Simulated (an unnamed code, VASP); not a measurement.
GaP: VASP beside the unnamed code

File INCAR:

```
PREC     = Accurate       # precision mode
ENCUT    = 520            # plane-wave cutoff, eV
EDIFF    = 1E-6           # SCF threshold, eV
ISMEAR   = 0              # smearing method
SIGMA    = 0.02           # smearing width, eV
LREAL    = F              # projectors in reciprocal space
LASPH    = T              # aspherical terms in the spheres
NELM     = 60             # most SCF steps
ALGO     = Normal         # electronic algorithm
ISIF     = 2              # what is computed and relaxed
LWAVE    = F              # write WAVECAR
LCHARG   = T              # write CHGCAR
GGA      = PE             # functional
LVHAR    = T            
NBANDS   = 26             # bands
KPAR     = 2
```

File KPOINTS:

```
regular mesh
0
Gamma
  18 18 18
```

The input POSCAR:

```
GaP
1.0
    1.9430151755      1.1218003346      6.4308101003
   -1.9430151755      1.1218003346      6.4308101003
    0.0000000000     -2.2436006692      6.4308101003
Ga P
2 2
Direct
    0.4353720000      0.4353720000      0.4353720000
    0.5646280000      0.5646280000      0.5646280000
    0.0573890000      0.0573890000      0.0573890000
    0.9426110000      0.9426110000      0.9426110000
```

Input for the unnamed code:

```yaml
crystal:
  lattice:
    - [1.9430151755, 1.1218003346, 6.4308101003]
    - [-1.9430151755, 1.1218003346, 6.4308101003]
    - [0.0, -2.2436006692, 6.4308101003]
  atoms:
    - { symbol: Ga, position: [0.435372, 0.435372, 0.435372] }
    - { symbol: Ga, position: [0.564628, 0.564628, 0.564628] }
    - { symbol: P, position: [0.057389, 0.057389, 0.057389] }
    - { symbol: P, position: [0.942611, 0.942611, 0.942611] }
basis:
  ecutwfc: 420
kpoints:
  mp_grid: { grid: [18, 18, 18] }
hamiltonian:
  xc: pbe
scf:
  occupations: { method: gaussian, width: 0.02 }
output:
  forces: true
  stress: true
  eigenvalues: true
```

Alike in both runs: task single point; functional PBE; k mesh 18 × 18 × 18; occupations gaussian, width 0.02 eV; no spin polarisation.

```csv
,VASP,unnamed code
version,VASP 6.6.1,unnamed code
potentials or method,"VASP PAW PBE potentials, release 64 (Ga_d, P)","scalar-relativistic, plane waves, PAW"
plane-wave cutoff (eV),520,420
valence electrons in the cell,36,36
```

The unnamed code gave:

```
gap on the k mesh at the Fermi level (eV)                     : 0.83
least direct gap on the mesh (eV)                             : 1.12
pressure (GPa)                                                : 0.0
traceless stress, the component that is largest in VASP (GPa) : 0.15
rms of the force components (eV/Å)                            : 0.031
```

Problem. Estimate VASP's values.

Solution. gap on the k mesh at the Fermi level (eV): 0.84; least direct gap on the mesh (eV): 1.12; pressure (GPa): 0.0; traceless stress, the component that is largest in VASP (GPa): 0.08; rms of the force components (eV/Å): 0.023.

Atom by atom the forces differ by 0.016 eV/Å (rms over components).

Cost of the runs:

- unnamed code: 37 s of wall time on 1 thread of an Intel Xeon Platinum 8488C (Sapphire Rapids), started by `dft run input.yaml --threads 1 --pin off --max-ram 2560MiB --backend cpu --events-out ev --progress --plain --runs-dir out`.

Each time is that of a single run on a shared host, so it is rough. A run may also have computed things that aren't shown. The unnamed code was a development build. These times show the scale of the cost.
